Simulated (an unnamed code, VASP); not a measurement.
## AlNi in VASP and in the unnamed code

File POSCAR:

```
AlNi
1.0
    1.8999201200     -1.9141263470      0.0000000000
    1.8999201200      1.9141263470      0.0000000000
    0.0000000000      0.0000000000      3.0994300413
Al Ni
1 1
Direct
    0.0000000000      0.0000000000      0.0000000000
    0.5000000000      0.5000000000      0.5000000000
```

INCAR.step1

```
SYSTEM = AlNi
PREC = Accurate
ENCUT = 520
ISMEAR = 0
SIGMA = 0.15
LREAL = .False.
LASPH = .True.
NELM = 60
NBANDS = 14
GGA = PE
ALGO = Normal
EDIFF = 1E-4
LWAVE = .True.
LCHARG = .False.
```

File INCAR.step2:

```
SYSTEM = AlNi
PREC = Accurate
ENCUT = 520
EDIFF = 1E-6
ISMEAR = 0
SIGMA = 0.15
LREAL = .False.
LASPH = .True.
NELM = 60
ALGO = Normal
ISIF = 2
LWAVE = .False.
LCHARG = .False.
METAGGA = R2SCAN
LMIXTAU = .True.
NBANDS = 14
ISTART = 1
```

Contents of KPOINTS:

```
regular mesh
0
Gamma
  18 18 16
  0 0 0
```

Input for the unnamed code:

```yaml
crystal:
  lattice:
    - [1.89992012, -1.914126347, 0.0]
    - [1.89992012, 1.914126347, 0.0]
    - [0.0, 0.0, 3.0994300413]
  atoms:
    - { symbol: Al, position: [0.0, 0.0, 0.0] }
    - { symbol: Ni, position: [0.5, 0.5, 0.5] }
basis:
  ecutwfc: 500
kpoints:
  mp_grid: { grid: [18, 18, 16] }
hamiltonian:
  xc: r2scan
scf:
  occupations: { method: gaussian, width: 0.15 }
output:
  forces: true
  stress: true
  eigenvalues: true
```

Change from the starting cell: strain -0.0200 x Voigt [1, 1, 0, 0, 0, 0], atoms carried along.

Alike in both runs: task single point; functional r2SCAN; k mesh 18 × 18 × 16; occupations gaussian, width 0.15 eV; no spin polarisation.

```csv
,VASP,unnamed code
version,VASP 6.6.1,unnamed code
potentials or method,"VASP PAW PBE potentials, release 64 (Al, Ni)","scalar-relativistic, plane waves, PAW"
plane-wave cutoff (eV),520,500
valence electrons in the cell,13,21
```

The unnamed code gave:

* gap on the k mesh at the Fermi level (eV): none
* pressure (GPa): 8.7
* traceless stress, the component that is largest in VASP (GPa): -5.65

**Question.** Estimate VASP's values.

**Answer.** gap on the k mesh at the Fermi level (eV): none; pressure (GPa): 8.5; traceless stress, the component that is largest in VASP (GPa): -5.86.

VASP's potentials were made for PBE, not for r2SCAN. A gap of «none» marks a metal or a gap that the smearing closes. With one functional, cell and mesh, what is left measures potentials, basis and numerics. VASP's potentials hold 13 valence electrons a cell and the unnamed code's 21, so a difference there can come from the potentials and not from the codes.

Run times:

|  | VASP | unnamed code |
| --- | --- | --- |
| wall time | not given | 87 s |
| run on | 1 core | 1 thread |
| processor | AMD EPYC 7R13 (Zen 3) | Intel Xeon at 2.5 GHz (Skylake/Cascade Lake) |
| launch command | `mpirun -np 1 vasp_std > vasp.out` | `dft run input.yaml --threads 1 --pin off --max-ram 2560MiB --backend cpu --events-out ev --progress --plain --runs-dir out` |

Each time is that of a single run on a host shared with other jobs, which can slow it. A run may also have computed things that aren't shown. The unnamed code was a development build. These times show the scale of the cost.
